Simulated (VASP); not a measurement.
# FeS2 (Pnnm) in VASP: single point with PBE+U

Aim: the single point of FeS2 with PBE+U.

Program: VASP 6.6.1. These are calculated values, not measurements. Logs are shortened: lines on timing, memory, paths and dates and some standing lists are left out, and cuts for length are marked.

**1. The cell of the first run**

It takes space group Pnnm (No. 58, orthorhombic). Conventional cell: a = 4.475 Å, b = 5.502 Å, c = 3.459 Å, α = 90.00°, β = 90.00°, γ = 90.00°. Fe (site symmetry 2/m) has 6 S at 2.28 to 2.30 Å within 3.0 Å. S (site symmetry m) has 1 S at 2.14 Å and 3 Fe at 2.28 to 2.30 Å within 2.8 Å.

**2. Single point, PBE+U, collinear spin, antiferromagnetic start**

The input, INCAR:

```
PREC = Accurate
ENCUT = 690
EDIFF = 1E-6
ISMEAR = 0
SIGMA = 0.05
LREAL = False
LASPH = True
NELM = 200
ALGO = Normal
ISIF = 2
LWAVE = False
LCHARG = False
ISPIN = 2
MAGMOM = 4 -4 0 0 0 0
LORBIT = 11
LMAXMIX = 4
LDAU = True
LDAUTYPE = 2
LDAUL = 2 -1
LDAUU = 4 0
LDAUJ = 0 0
LDAUPRINT = 1
GGA = PE
NBANDS = 41
GGA_COMPAT = False
```

The input, KPOINTS:

```
regular mesh
0
Gamma
  3 3 4
```

The input, POSCAR:

```
FeS2
1.0
    4.4749347685      0.0000000000      0.0000000000
    0.0000000000      5.5016225675      0.0000000000
    0.0000000000      0.0000000000      3.4592135725
Fe S
2 4
Direct
    0.0000000000      0.0000000000      0.0000000000
    0.5000000000      0.5000000000      0.5000000000
    0.1920857602      0.3838914432      0.0000000000
    0.3079142398      0.8838914432      0.5000000000
    0.8079142398      0.6161085568      0.0000000000
    0.6920857602      0.1161085568      0.5000000000
```

Potentials or basis: VASP PAW PBE potentials, release 64 (Fe_sv, S).

On the command line:

```
$ cat potpaw_PBE.64/Fe_sv/POTCAR potpaw_PBE.64/S/POTCAR > POTCAR
$ mpirun -np 1 vasp_std > vasp.out
```

OUTCAR:

```text
PREC = Accurate
   ENCUT = 690
   EDIFF = 1E-6
   ISMEAR = 0
   LREAL = False
   LASPH = True
   NELM = 200
   ISIF = 2
   ISPIN = 2
   LORBIT = 11
   GGA = PE

 ion  position               nearest neighbor table
   1  0.000  0.000  0.000-   3 2.28   5 2.28   4 2.30   6 2.30   4 2.30   6 2.30
   2  0.500  0.500  0.500-   4 2.28   6 2.28   5 2.30   3 2.30   3 2.30   5 2.30
   3  0.192  0.384  0.000-   5 2.14   1 2.28   2 2.30   2 2.30
   4  0.308  0.884  0.500-   6 2.14   2 2.28   1 2.30   1 2.30
   5  0.808  0.616  0.000-   3 2.14   1 2.28   2 2.30   2 2.30
   6  0.692  0.116  0.500-   4 2.14   2 2.28   1 2.30   1 2.30

  LATTYP: Found a simple orthorhombic cell.
 ALAT       =     3.4592135725
 B/A-ratio  =     1.2936277783
 C/A-ratio  =     1.5904258156

  Lattice vectors:

 A1 = (   0.0000000000,   0.0000000000,   3.4592135725)
 A2 = (   4.4749347685,   0.0000000000,   0.0000000000)
 A3 = (   0.0000000000,   5.5016225675,   0.0000000000)

Analysis of symmetry for initial positions (statically):
=====================================================================
 Subroutine PRICEL returns:
 Original cell was already a primitive cell.

 Routine SETGRP: Setting up the symmetry group for a
 simple orthorhombic supercell.

 Subroutine GETGRP returns: Found  8 space group operations
 (whereof  4 operations were pure point group operations)
 out of a pool of  8 trial point group operations.

The static configuration has the point symmetry C_2h.
 The point group associated with its full space group is D_2h.

Analysis of symmetry for dynamics (positions and initial velocities):
=====================================================================
 Subroutine PRICEL returns:
 Original cell was already a primitive cell.

 Routine SETGRP: Setting up the symmetry group for a
 simple orthorhombic supercell.

 Subroutine GETGRP returns: Found  8 space group operations
 (whereof  4 operations were pure point group operations)
 out of a pool of  8 trial point group operations.

The dynamic configuration has the point symmetry C_2h.
 The point group associated with its full space group is D_2h.

Analysis of structural, dynamic, and magnetic symmetry:
=====================================================================
 Subroutine PRICEL returns:
 Original cell was already a primitive cell.

 Routine SETGRP: Setting up the symmetry group for a
 simple orthorhombic supercell.

 Subroutine GETGRP returns: Found  8 space group operations
 (whereof  4 operations were pure point group operations)
 out of a pool of  8 trial point group operations.

The overall configuration has the point symmetry C_2h.
 The point group associated with its full space group is D_2h.

 Subroutine INISYM returns: Found  8 space group operations
 (whereof  4 operations are pure point group operations),
 and found     1 'primitive' translations

----------------------------------------------------------------------------------------

                                     Primitive cell

  volume of cell :      85.1638

  direct lattice vectors                    reciprocal lattice vectors
     4.474934768  0.000000000  0.000000000     0.223466945  0.000000000  0.000000000
     0.000000000  5.501622568  0.000000000     0.000000000  0.181764559  0.000000000
     0.000000000  0.000000000  3.459213572     0.000000000  0.000000000  0.289083047

  length of vectors
     4.474934768  5.501622568  3.459213572     0.223466945  0.181764559  0.289083047

  position of ions in fractional coordinates (direct lattice)
     0.000000000  0.000000000  0.000000000
     0.500000000  0.500000000  0.500000000
     0.192085760  0.383891443  0.000000000
     0.307914240  0.883891443  0.500000000
     0.807914240  0.616108557  0.000000000
     0.692085760  0.116108557  0.500000000

  ion indices of the primitive-cell ions
   primitive index   ion index
                 1           1
                 2           2
                 3           3
                 4           4
                 5           5
                 6           6

[... 97 lines left out ...]
 maximum number of plane-waves:      3518
 NGX is ok and might be reduce to    40

 number of electron      55.9999974 magnetization      -0.0000000

atom =   1  type =  1  l = 2

 onsite density matrix

spin component  1

  0.8532  0.0000  0.0157  0.0000 -0.0111
  0.0000  0.8623  0.0000 -0.0047  0.0000
  0.0157  0.0000  0.8670  0.0000  0.0024
  0.0000 -0.0047  0.0000  0.8707  0.0000
 -0.0111  0.0000  0.0024  0.0000  0.8495

spin component  2

  0.2867  0.0000 -0.1441  0.0000  0.2491
  0.0000  0.1549  0.0000 -0.0158  0.0000
 -0.1441  0.0000  0.1666  0.0000 -0.0902
  0.0000 -0.0158  0.0000  0.1783  0.0000
  0.2491  0.0000 -0.0902  0.0000  0.4970

 occupancies and eigenvectors

  o =  0.0540  v =  0.0000  0.0000  0.0000  0.0000  0.0000 -0.6881 -0.0000 -0.6818 -0.0000  0.2482      0.0000  0.0000  0.0000  0.0000  0.0000  0.0000  0.0000  0.0000  0.0000  0.0000
  o =  0.1469  v =  0.0000  0.0000  0.0000  0.0000  0.0000  0.0000 -0.8925  0.0000 -0.4510 -0.0000      0.0000  0.0000  0.0000  0.0000  0.0000  0.0000  0.0000  0.0000  0.0000  0.0000
  o =  0.1863  v =  0.0000  0.0000  0.0000  0.0000  0.0000 -0.0000 -0.4510  0.0000  0.8925  0.0000      0.0000  0.0000  0.0000  0.0000  0.0000  0.0000  0.0000  0.0000  0.0000  0.0000
  o =  0.1890  v =  0.0000  0.0000  0.0000  0.0000  0.0000  0.4634 -0.0000 -0.6762  0.0000 -0.5727      0.0000  0.0000  0.0000  0.0000  0.0000  0.0000  0.0000  0.0000  0.0000  0.0000
  o =  0.7073  v =  0.0000  0.0000  0.0000  0.0000  0.0000 -0.5584 -0.0000  0.2791  0.0000 -0.7812      0.0000  0.0000  0.0000  0.0000  0.0000  0.0000  0.0000  0.0000  0.0000  0.0000
  o =  0.8350  v =  0.6995 -0.0000 -0.3882 -0.0000  0.6000  0.0000  0.0000  0.0000  0.0000  0.0000      0.0000  0.0000  0.0000  0.0000  0.0000  0.0000  0.0000  0.0000  0.0000  0.0000
  o =  0.8569  v = -0.4185  0.0000  0.4581  0.0000  0.7842  0.0000  0.0000  0.0000  0.0000  0.0000      0.0000  0.0000  0.0000  0.0000  0.0000  0.0000  0.0000  0.0000  0.0000  0.0000
  o =  0.8601  v = -0.0000 -0.9124  0.0000 -0.4093  0.0000  0.0000  0.0000  0.0000  0.0000  0.0000      0.0000  0.0000  0.0000  0.0000  0.0000  0.0000  0.0000  0.0000  0.0000  0.0000
  o =  0.8728  v = -0.0000 -0.4093 -0.0000  0.9124  0.0000  0.0000  0.0000  0.0000  0.0000  0.0000      0.0000  0.0000  0.0000  0.0000  0.0000  0.0000  0.0000  0.0000  0.0000  0.0000
  o =  0.8779  v = -0.5793  0.0000 -0.7997 -0.0000  0.1580  0.0000  0.0000  0.0000  0.0000  0.0000      0.0000  0.0000  0.0000  0.0000  0.0000  0.0000  0.0000  0.0000  0.0000  0.0000

atom =   2  type =  1  l = 2

 onsite density matrix

spin component  1

  0.2867  0.0000  0.1441  0.0000 -0.2491
  0.0000  0.1549  0.0000  0.0158  0.0000
  0.1441  0.0000  0.1666  0.0000 -0.0902
  0.0000  0.0158  0.0000  0.1783  0.0000
 -0.2491  0.0000 -0.0902  0.0000  0.4970

spin component  2

  0.8532  0.0000 -0.0157  0.0000  0.0111
  0.0000  0.8623  0.0000  0.0047  0.0000
 -0.0157  0.0000  0.8670  0.0000  0.0024
  0.0000  0.0047  0.0000  0.8707  0.0000
  0.0111  0.0000  0.0024  0.0000  0.8495

 occupancies and eigenvectors

  o =  0.0540  v = -0.6881  0.0000  0.6818 -0.0000 -0.2482  0.0000  0.0000  0.0000  0.0000  0.0000      0.0000  0.0000  0.0000  0.0000  0.0000  0.0000  0.0000  0.0000  0.0000  0.0000
  o =  0.1469  v = -0.0000 -0.8925  0.0000  0.4510  0.0000  0.0000  0.0000  0.0000  0.0000  0.0000      0.0000  0.0000  0.0000  0.0000  0.0000  0.0000  0.0000  0.0000  0.0000  0.0000
  o =  0.1863  v = -0.0000  0.4510 -0.0000  0.8925 -0.0000  0.0000  0.0000  0.0000  0.0000  0.0000      0.0000  0.0000  0.0000  0.0000  0.0000  0.0000  0.0000  0.0000  0.0000  0.0000
  o =  0.1890  v = -0.4634 -0.0000 -0.6762 -0.0000 -0.5727  0.0000  0.0000  0.0000  0.0000  0.0000      0.0000  0.0000  0.0000  0.0000  0.0000  0.0000  0.0000  0.0000  0.0000  0.0000
  o =  0.7073  v = -0.5584  0.0000 -0.2791  0.0000  0.7812  0.0000  0.0000  0.0000  0.0000  0.0000      0.0000  0.0000  0.0000  0.0000  0.0000  0.0000  0.0000  0.0000  0.0000  0.0000
  o =  0.8350  v =  0.0000  0.0000  0.0000  0.0000  0.0000 -0.6995  0.0000 -0.3882 -0.0000  0.6000      0.0000  0.0000  0.0000  0.0000  0.0000  0.0000  0.0000  0.0000  0.0000  0.0000
  o =  0.8569  v =  0.0000  0.0000  0.0000  0.0000  0.0000  0.4185  0.0000  0.4581 -0.0000  0.7842      0.0000  0.0000  0.0000  0.0000  0.0000  0.0000  0.0000  0.0000  0.0000  0.0000
  o =  0.8601  v =  0.0000  0.0000  0.0000  0.0000  0.0000  0.0000 -0.9124  0.0000  0.4093  0.0000      0.0000  0.0000  0.0000  0.0000  0.0000  0.0000  0.0000  0.0000  0.0000  0.0000
  o =  0.8728  v =  0.0000  0.0000  0.0000  0.0000  0.0000  0.0000 -0.4093  0.0000 -0.9124  0.0000      0.0000  0.0000  0.0000  0.0000  0.0000  0.0000  0.0000  0.0000  0.0000  0.0000
  o =  0.8779  v =  0.0000  0.0000  0.0000  0.0000  0.0000  0.5793 -0.0000 -0.7997 -0.0000  0.1580      0.0000  0.0000  0.0000  0.0000  0.0000  0.0000  0.0000  0.0000  0.0000  0.0000

 number of electron      55.9999974 magnetization       0.0000000

 Free energy of the ion-electron system (eV)
  ---------------------------------------------------
  ext. energy  EPLUGINS =         0.00000000
  ---------------------------------------------------
  free energy    TOTEN  =       -28.16115761 eV

  energy without entropy =      -28.15959027  energy(sigma->0) =      -28.16037394

 E-fermi :   9.5069     XC(G=0): -11.5980

 val. band max:        9.5068502835   @ k =   0.3333   0.0000   0.0000
 cond. band min:       9.9313858465   @ k =   0.0000   0.3333   0.2500
 fundamental gap:      0.4245355631
 Fermi energy:         9.5068510509

 spin component 1

 k-point     1 :       0.0000    0.0000    0.0000
  band No.  band energies     occupation
      1     -79.6986      1.00000
      2     -76.0610      1.00000
      3     -46.3563      1.00000
      4     -45.8283      1.00000
      5     -45.0864      1.00000
      6     -42.4153      1.00000
[... 505 lines left out ...]
     39      17.8468      0.00000
     40      18.0712      0.00000
 Fermi energy:         9.5068510509

 spin component 2

 k-point     1 :       0.0000    0.0000    0.0000
  band No.  band energies     occupation
      1     -79.6986      1.00000
      2     -76.0610      1.00000
      3     -46.3563      1.00000
      4     -45.8283      1.00000
      5     -45.0864      1.00000
      6     -42.4153      1.00000
[... 505 lines left out ...]
     39      17.5600      0.00000
     40      18.1203      0.00000
 [bands above 40 left out]

------------------------ aborting loop because EDIFF is reached ----------------------------------------

  FORCE on cell =-STRESS in cart. coord.  units (eV):
  Direction    XX          YY          ZZ          XY          YZ          ZX
  --------------------------------------------------------------------------------------
  -------------------------------------------------------------------------------------
  Total       13.0167133     10.7307219     11.2269380     -0.0000000      0.0000000      0.0000000
  in kB      244.8821010    201.8759788    211.2112404     -0.0000000      0.0000000      0.0000000
  external PRESSURE =     219.3231067 kB  Pullay stress =       0.0000000 kB

 VOLUME and BASIS-vectors are now :
 -----------------------------------------------------------------------------
  energy-cutoff  :      690.00
  volume of cell :       85.16
      direct lattice vectors                 reciprocal lattice vectors
     4.474934768  0.000000000  0.000000000     0.223466945  0.000000000  0.000000000
     0.000000000  5.501622568  0.000000000     0.000000000  0.181764559  0.000000000
     0.000000000  0.000000000  3.459213572     0.000000000  0.000000000  0.289083047

 POSITION                                       TOTAL-FORCE (eV/Angst)
 -----------------------------------------------------------------------------------
      0.00000      0.00000      0.00000         0.000000      0.000000      0.000000
      2.23747      2.75081      1.72961         0.000000      0.000000      0.000000
      0.85957      2.11203      0.00000        -1.165294      0.235334     -0.000000
      1.37790      4.86284      1.72961         1.165294      0.235334      0.000000
      3.61536      3.38960      0.00000         1.165294     -0.235334      0.000000
      3.09704      0.63879      1.72961        -1.165294     -0.235334     -0.000000
 -----------------------------------------------------------------------------------
    total drift:                                0.000000      0.000000     -0.000000

  FREE ENERGIE OF THE ION-ELECTRON SYSTEM (eV)
  ---------------------------------------------------
  free  energy   TOTEN  =       -28.1611576087 eV

  energy  without entropy=      -28.1595902668  energy(sigma->0) =      -28.16037394

 total charge

# of ion       s       p       d       tot
------------------------------------------
    1        2.153   6.044   5.558  13.755
    2        2.153   6.044   5.558  13.755
    3        1.355   2.375   0.000   3.730
    4        1.355   2.375   0.000   3.730
    5        1.355   2.375   0.000   3.730
    6        1.355   2.375   0.000   3.730
--------------------------------------------------
tot          9.729  21.586  11.116  42.430

 magnetization (x)

# of ion       s       p       d       tot
------------------------------------------
    1        0.013   0.010   3.011   3.034
    2       -0.013  -0.010  -3.011  -3.034
    3       -0.006   0.001   0.000  -0.005
    4        0.006  -0.001   0.000   0.005
    5       -0.006   0.001   0.000  -0.005
    6        0.006  -0.001   0.000   0.005
--------------------------------------------------
tot          0.000   0.000  -0.000  -0.000
```

It took 3.3 min on 1 thread of Intel Xeon Platinum 8259CL at 2.50GHz (Skylake/Cascade Lake), shared host; peak memory 0.31 GiB.

What came out:

```
Free energy                                           : -28.1612 eV
Pressure                                              : 21.9 GPa
Largest force                                         : 1.189 eV/Å
Band gap on the k mesh                                : zero (filled and empty bands overlap)
Net moment                                            : 0.00 μB per cell
Site moments                                          : Fe +3.03, -3.03; S -0.01, +0.01 (each value once) μB
Valence electrons inside the program's atomic spheres : Fe 13.76; S 3.73
```

Forces on the atoms (eV/Å):
```
Fe   0.000  0.000  0.000
Fe   0.000  0.000  0.000
S   -1.165  0.235  0.000
S    1.165  0.235  0.000
S    1.165 -0.235  0.000
S   -1.165 -0.235  0.000
```

Stress tensor (GPa, compression positive):
```
24.49  0.00  0.00
 0.00 20.19  0.00
 0.00  0.00 21.12
```

Levels at points of the mesh, in eV from the Fermi level:
Spin up:
| k point | band 25 | band 26 | band 27 | band 28 | band 29 | band 30 | band 31 | band 32 |
| --- | --- | --- | --- | --- | --- | --- | --- | --- |
| (0.00, 0.00, 0.00) | -2.27 | -1.43 | -0.53 | -0.15 | 1.21 | 1.32 | 2.34 | 2.77 |
| (0.00, 0.00, 0.50) | -2.86 | -1.42 | -1.22 | -0.68 | -0.66 | 1.32 | 1.35 | 2.82 |
Spin down:
```
           k point  band 24  band 25  band 26  band 27  band 28  band 29  band 30  band 31  band 32  band 33
(0.00, 0.00, 0.00)    -2.69    -2.27    -1.43    -0.53    -0.15     1.21     1.32     2.34     2.77     3.64
(0.00, 0.00, 0.50)    -2.99    -2.86    -1.42    -1.22    -0.68    -0.66     1.32     1.35     2.82     3.21
```

Eigenvalues of the final occupation matrices:
```csv
site,spin,trace,eigenvalues
site 1 d,1,4.30,0.83 0.86 0.86 0.87 0.88
site 1 d,2,1.28,0.05 0.15 0.19 0.19 0.71
site 2 d,1,1.28,0.05 0.15 0.19 0.19 0.71
site 2 d,2,4.30,0.83 0.86 0.86 0.87 0.88
```

Caveat: the k points lie up to 0.47 Å⁻¹ apart, too coarse for converged energies and pressures of a metal; the antiferromagnetic order is the one typed at the start, and another may lie lower; forces of over 1 eV/Å act on the atoms, so gaps and moduli don't describe the material at rest.

The gap in the log of VASP goes by the Fermi energy; the results here count the filled bands.